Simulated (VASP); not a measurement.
# W (Pmmn) in VASP: single point with PBEsol

Aim: the single point of W with PBEsol.

All numbers are computed with VASP 6.6.1; they aren't measurements. Logs are shortened: lines on timing, memory, paths and dates and some standing lists are left out, and cuts for length are marked.

## 1. The cell of the first run

Symmetry: Pmmn, No. 59, orthorhombic system. Conventional cell: a = 2.871 Å, b = 4.060 Å, c = 2.871 Å, α = 90.00°, β = 90.00°, γ = 90.00°. W (site symmetry mm2) has 12 W at 2.82 to 2.92 Å within 3.7 Å.

## 2. Single point, PBEsol (atoms displaced along a vibrational mode)

INCAR reads:

```
SYSTEM = W
  PREC = Accurate
  ENCUT = 520
  EDIFF = 1E-7
  ISMEAR = 0
  SIGMA = 0.15
  LREAL = .False.
  LASPH = .True.
  NELM = 60
  ALGO = Fast
  ISIF = 2
  LWAVE = .False.
  LCHARG = .True.
  GGA = PS
  LELF = .True.
  LVHAR = .True.
  NBANDS = 21
```

KPOINTS reads:

```
Automatic mesh
0
Gamma
  16 16 12
  0 0 0
```

POSCAR reads:

```
W
1.0
    0.0000000000     -2.0300000000     -2.0300000000
    0.0000000000      2.0300000000     -2.0300000000
    4.0600000000      0.0000000000      0.0000000000
W
2
Direct
    0.5174164232      0.5000000000      0.5000000000
   -0.0174164232      0.0000000000      0.0000000000
```

Potentials or basis: VASP PAW PBE potentials, release 64 (W_sv).

Command:

```console
cat potpaw_PBE.64/W_sv/POTCAR > POTCAR
mpirun -np 1 vasp_std > vasp.out
```

OUTCAR:

```text
SYSTEM = W
   PREC = Accurate
   ENCUT = 520
   EDIFF = 1E-7
   ISMEAR = 0
   LREAL = .False.
   LASPH = .True.
   NELM = 60
   ISIF = 2
   GGA = PS

 ion  position               nearest neighbor table
   1  0.517  0.500  0.500-   2 2.82   2 2.82   2 2.82   2 2.82   2 2.92   2 2.92   2 2.92   2 2.92

   2  0.983  0.000  0.000-   1 2.82   1 2.82   1 2.82   1 2.82   1 2.92   1 2.92   1 2.92   1 2.92

  LATTYP: Found a simple tetragonal cell.
 ALAT       =     2.8708535316
 C/A-ratio  =     1.4142135624

  Lattice vectors:

 A1 = (   0.0000000000,  -2.0300000000,  -2.0300000000)
 A2 = (   0.0000000000,   2.0300000000,  -2.0300000000)
 A3 = (   4.0600000000,   0.0000000000,   0.0000000000)

Analysis of symmetry for initial positions (statically):
=====================================================================
 Subroutine PRICEL returns:
 Original cell was already a primitive cell.

 Routine SETGRP: Setting up the symmetry group for a
 simple tetragonal supercell.

 Subroutine GETGRP returns: Found  8 space group operations
 (whereof  4 operations were pure point group operations)
 out of a pool of 16 trial point group operations.

The static configuration has the point symmetry C_2v.
 The point group associated with its full space group is D_2h.

Analysis of symmetry for dynamics (positions and initial velocities):
=====================================================================
 Subroutine PRICEL returns:
 Original cell was already a primitive cell.

 Routine SETGRP: Setting up the symmetry group for a
 simple tetragonal supercell.

 Subroutine GETGRP returns: Found  8 space group operations
 (whereof  4 operations were pure point group operations)
 out of a pool of 16 trial point group operations.

The dynamic configuration has the point symmetry C_2v.
 The point group associated with its full space group is D_2h.

 Subroutine INISYM returns: Found  8 space group operations
 (whereof  4 operations are pure point group operations),
 and found     1 'primitive' translations

----------------------------------------------------------------------------------------

                                     Primitive cell

  volume of cell :      33.4617

  direct lattice vectors                    reciprocal lattice vectors
     0.000000000 -2.030000000 -2.030000000     0.000000000 -0.246305419 -0.246305419
     0.000000000  2.030000000 -2.030000000     0.000000000  0.246305419 -0.246305419
     4.060000000  0.000000000  0.000000000     0.246305419  0.000000000  0.000000000

  length of vectors
     2.870853532  2.870853532  4.060000000     0.348328464  0.348328464  0.246305419

  position of ions in fractional coordinates (direct lattice)
     0.517416423  0.500000000  0.500000000
     0.982583577  0.000000000  0.000000000

  ion indices of the primitive-cell ions
   primitive index   ion index
                 1           1
                 2           2

----------------------------------------------------------------------------------------

 KPOINTS: Automatic mesh

Automatic generation of k-mesh.
 Grid dimensions read from file:
 generate k-points for:   16   16   12

 Generating k-lattice:

  Cartesian coordinates                     Fractional coordinates (reciprocal lattice)
     0.000000000 -0.015394089 -0.015394089     0.062500000  0.000000000  0.000000000
     0.000000000  0.015394089 -0.015394089     0.000000000  0.062500000  0.000000000
     0.020525452  0.000000000  0.000000000     0.000000000  0.000000000  0.083333333

  Length of vectors
     0.021770529  0.021770529  0.020525452

  Shift w.r.t. Gamma in fractional coordinates (k-lattice)
     0.000000000  0.000000000  0.000000000

 Subroutine IBZKPT returns following result:
 ===========================================

 Found    567 irreducible k-points:

 Following reciprocal coordinates:
            Coordinates               Weight
  0.000000  0.000000  0.000000      1.000000
  0.062500  0.000000  0.000000      2.000000
  0.000000  0.062500  0.000000      2.000000
  0.125000  0.000000  0.000000      2.000000
  0.000000  0.125000  0.000000      2.000000
  0.187500  0.000000  0.000000      2.000000
[... 16 lines left out ...]
  0.250000  0.062500  0.000000      4.000000
 -0.062500  0.250000  0.000000      4.000000
 [... further k-points ...]
   k-points           NKPTS =    567   k-points in BZ     NKDIM =    567   number of bands    NBANDS=     21
   number of dos      NEDOS =    301   number of ions     NIONS =      2
   total plane-waves  NPLWV =  17280
   dimension x,y,z NGX =    24 NGY =   24 NGZ =   30
   dimension x,y,z NGXF=    48 NGYF=   48 NGZF=   60
   ions per type =               2
   NGX,Y,Z   is equivalent  to a cutoff of  13.90, 13.90, 12.28 a.u.
   NGXF,Y,Z  is equivalent  to a cutoff of  27.80, 27.80, 24.57 a.u.
 SYSTEM =  W
   PREC   = accura    normal or accurate (medium, high low for compatibility)
   ISTART =      0    job   : 0-new  1-cont  2-samecut
   ICHARG =      2    charge: 1-file 2-atom 10-const
   ISPIN  =      1    spin polarized calculation?
   LNONCOLLINEAR =      F non collinear calculations
   LSORBIT =      F    spin-orbit coupling
   LASPH  =      T    aspherical Exc in radial PAW
   ENCUT  =  520.0 eV  38.22 Ry    6.18 a.u.   5.34  5.34  7.55*2*pi/ulx,y,z
   NELM   =     60;   NELMIN=  2; NELMDL= -5     # of ELM steps
   EDIFF  = 0.1E-06   stopping-criterion for ELM
   LREAL  =      F    real-space projection
   EDIFFG = 0.1E-05   stopping-criterion for IOM
   NSW    =      0    number of steps for IOM
   IBRION =     -1    ionic relax: 0-MD 1-quasi-New 2-CG
   NFREE  =      0    steps in history (QN), initial steepest desc. (CG)
   ISIF   =      2    stress and relaxation
   ISYM   =      2    0-nonsym 1-usesym 2-fastsym
   POTIM  = 0.5000    time-step for ionic-motion
   TEBEG  =    0.0;   TEEND  =   0.0 temperature during run
   PSTRESS=    0.0 pullay stress
   NELECT =      28.0000    total number of electrons
   NUPDOWN=      -1.0000    fix difference up-down
   EMIN   =  10.00;   EMAX   =-10.00  energy-range for DOS
   EFERMI =   0.00;   METHOD = LEGACY
   ISMEAR =     0;   SIGMA  =   0.15  broadening in eV -4-tet -1-fermi 0-gaus
   EFERMI_NEDOS =   21; number of points for ismear=-14 and -15
   IALGO  =     68    algorithm
   IMIX   =      4    mixing-type and parameters
     AMIX     =   0.40;   BMIX     =  1.00
     AMIX_MAG =   1.60;   BMIX_MAG =  1.00
  volume/ion in A,a.u.               =      16.73       112.91
  Fermi-wavevector in a.u.,A,eV,Ry     =   1.542688  2.915258 32.380324  2.379887
  Thomas-Fermi vector in A             =   2.648457
   LORBIT       =      0    0 simple, 1 ext, 2 COOP (PROOUT), +10 PAW based schemes
   GGA     = PS    functional components
   LHFCALC =     F    Hartree Fock is set to
   AEXX    =    0.0000 exact exchange contribution
   IVDW    =     0    specifies the selected vdW correction
   LEPSILON=     F    determine dielectric tensor
   LRPA    =     F    only Hartree local field effects (RPA)
 non-spin polarized calculation
 RMM-DIIS sequential band-by-band and
 Gauss-broadening in eV      SIGMA  =   0.15
  energy-cutoff  :      520.00
  volume of cell :       33.46
 maximum number of plane-waves:       928
 NGX is ok and might be reduce to    24

 number of electron      27.9999999 magnetization

 Free energy of the ion-electron system (eV)
  ---------------------------------------------------
  ext. energy  EPLUGINS =         0.00000000
  ---------------------------------------------------
  free energy    TOTEN  =       -26.56302577 eV

  energy without entropy =      -26.53374141  energy(sigma->0) =      -26.54838359

 E-fermi :  10.0595     XC(G=0): -13.4463

 val. band max:       10.0515501009   @ k =  -0.0625   0.4375   0.4167
 cond. band min:      10.0645982067   @ k =   0.4375   0.0000   0.1667
 fundamental gap:      0.0130481057
 Fermi energy:        10.0594844419

 k-point     1 :       0.0000    0.0000    0.0000
  band No.  band energies     occupation
      1     -63.6076      2.00000
      2     -63.4752      2.00000
      3     -28.2749      2.00000
      4     -27.6531      2.00000
      5     -27.6468      2.00000
      6     -27.2632      2.00000
[... 13 lines left out ...]
     20      15.7214      0.00000
     21      21.6341      0.00000

 k-point     2 :       0.0625    0.0000    0.0000
  band No.  band energies     occupation
      1     -63.6051      2.00000
      2     -63.4752      2.00000
      3     -28.2638      2.00000
      4     -27.6658      2.00000
      5     -27.6477      2.00000
      6     -27.2904      2.00000
[... 13 lines left out ...]
     20      16.1331      0.00000
     21      20.9119      0.00000

 k-point     3 :       0.0000    0.0625    0.0000
  band No.  band energies     occupation
      1     -63.6051      2.00000
      2     -63.4753      2.00000
      3     -28.2634      2.00000
      4     -27.6722      2.00000
      5     -27.6415      2.00000
      6     -27.2823      2.00000
[... 13 lines left out ...]
     20      16.2776      0.00000
     21      20.8309      0.00000

 k-point     4 :       0.1250    0.0000    0.0000
  band No.  band energies     occupation
      1     -63.5981      2.00000
      2     -63.4752      2.00000
      3     -28.2310      2.00000
      4     -27.7194      2.00000
      5     -27.6317      2.00000
      6     -27.3679      2.00000
[... 13 lines left out ...]
     20      17.3091      0.00000
     21      19.6953      0.00000

 k-point     5 :       0.0000    0.1250    0.0000
  band No.  band energies     occupation
      1     -63.5978      2.00000
      2     -63.4755      2.00000
      3     -28.2295      2.00000
      4     -27.7258      2.00000
      5     -27.6262      2.00000
      6     -27.3595      2.00000
[... 13 lines left out ...]
     20      17.4335      0.00000
     21      19.6221      0.00000
[... 382 lines left out ...]
     20      18.7353      0.00000
     21      18.8408      0.00000

 k-point    22 :      -0.0625    0.1875    0.0000
  band No.  band energies     occupation
      1     -63.5843      2.00000
      2     -63.4760      2.00000
      3     -28.1651      2.00000
      4     -27.8039      2.00000
      5     -27.6178      2.00000
      6     -27.4817      2.00000
[... 13 lines left out ...]
     20      18.7784      0.00000
     21      18.8318      0.00000

 k-point    23 :       0.2500    0.0625    0.0000
  band No.  band energies     occupation
      1     -63.5710      2.00000
      2     -63.4768      2.00000
      3     -28.1002      2.00000
      4     -27.8860      2.00000
      5     -27.6305      2.00000
      6     -27.5855      2.00000
[... 13 lines left out ...]
     20      17.8975      0.00000
     21      20.1281      0.00000

 k-point    24 :      -0.0625    0.2500    0.0000
  band No.  band energies     occupation
      1     -63.5700      2.00000
      2     -63.4778      2.00000
      3     -28.0935      2.00000
      4     -27.8916      2.00000
      5     -27.6385      2.00000
      6     -27.5653      2.00000
[... 13 lines left out ...]
     20      17.8244      0.00000
     21      20.2244      0.00000

 [... further k-points ...]

------------------------ aborting loop because EDIFF is reached ----------------------------------------

  FORCE on cell =-STRESS in cart. coord.  units (eV):
  Direction    XX          YY          ZZ          XY          YZ          ZX
  --------------------------------------------------------------------------------------
  -------------------------------------------------------------------------------------
  Total       -2.3107574     -2.4992503     -2.4992503      0.0000000     -0.2679439      0.0000000
  in kB     -110.6411860   -119.6664008   -119.6664008      0.0000000    -12.8294010      0.0000000
  external PRESSURE =    -116.6579958 kB  Pullay stress =       0.0000000 kB

 VOLUME and BASIS-vectors are now :
 -----------------------------------------------------------------------------
  energy-cutoff  :      520.00
  volume of cell :       33.46
      direct lattice vectors                 reciprocal lattice vectors
     0.000000000 -2.030000000 -2.030000000     0.000000000 -0.246305419 -0.246305419
     0.000000000  2.030000000 -2.030000000     0.000000000  0.246305419 -0.246305419
     4.060000000  0.000000000  0.000000000     0.246305419  0.000000000  0.000000000

 POSITION                                       TOTAL-FORCE (eV/Angst)
 -----------------------------------------------------------------------------------
      2.03000     -0.03536     -2.06536         0.000000      0.179749      0.179749
      0.00000     -1.99464     -1.99464         0.000000     -0.179749     -0.179749
 -----------------------------------------------------------------------------------
    total drift:                                0.000000     -0.000000     -0.000000

  FREE ENERGIE OF THE ION-ELECTRON SYSTEM (eV)
  ---------------------------------------------------
  free  energy   TOTEN  =       -26.5630257742 eV

  energy  without entropy=      -26.5337414139  energy(sigma->0) =      -26.54838359
```

It took 2.8 min on 1 thread of Intel Xeon Platinum 8488C (Sapphire Rapids), shared host; peak memory 0.4 GiB.

Results:

| Quantity | Value |
| --- | --- |
| Free energy | -26.5630 eV |
| Pressure | -11.7 GPa |
| Largest force | 0.254 eV/Å |
| Band gap on the k mesh | zero (bands 14 and 15 overlap by 3.29 eV) |

Forces in eV/Å, atoms in the order of the input:
```
W    0.000  0.180  0.180
W    0.000 -0.180 -0.180
```

Levels at points of the mesh, in eV from the Fermi level:
```csv
k point,band 10,band 11,band 12,band 13,band 14,band 15,band 16,band 17,band 18,band 19
"(0.00, 0.00, 0.00)",-5.36,-4.39,-0.58,-0.57,-0.49,2.46,2.51,2.96,4.83,5.50
"(0.50, 0.00, 0.00)",-3.88,-2.29,-2.11,-1.77,-1.46,0.75,0.94,1.74,2.70,6.10
"(0.00, 0.50, 0.00)",-4.02,-2.06,-2.06,-1.84,-1.84,0.91,0.91,2.25,2.25,6.43
"(0.50, 0.50, 0.00)",-5.36,-4.39,-4.39,2.89,2.89,4.95,4.95,5.57,5.57,5.63
"(0.00, 0.00, 0.50)",-6.00,-2.86,-2.86,-0.16,-0.16,1.52,1.52,1.65,1.65,3.59
"(0.50, 0.00, 0.50)",-5.50,-0.79,-0.79,-0.76,-0.76,0.61,0.61,4.90,4.90,4.95
"(0.00, 0.50, 0.50)",-5.50,-0.79,-0.79,-0.72,-0.72,0.60,0.60,4.80,4.80,4.92
"(0.50, 0.50, 0.50)",-3.68,-2.01,-2.01,-1.93,-1.93,1.28,1.28,5.64,5.64,9.72
```

Caveat: the cell differs from its parent crystal (atoms displaced along a vibrational mode); the cell stands under tension; the PAW data sets were made with another functional, which shifts forces and pressure a little; spin-orbit coupling is left out, which moves the levels of the heavy elements.
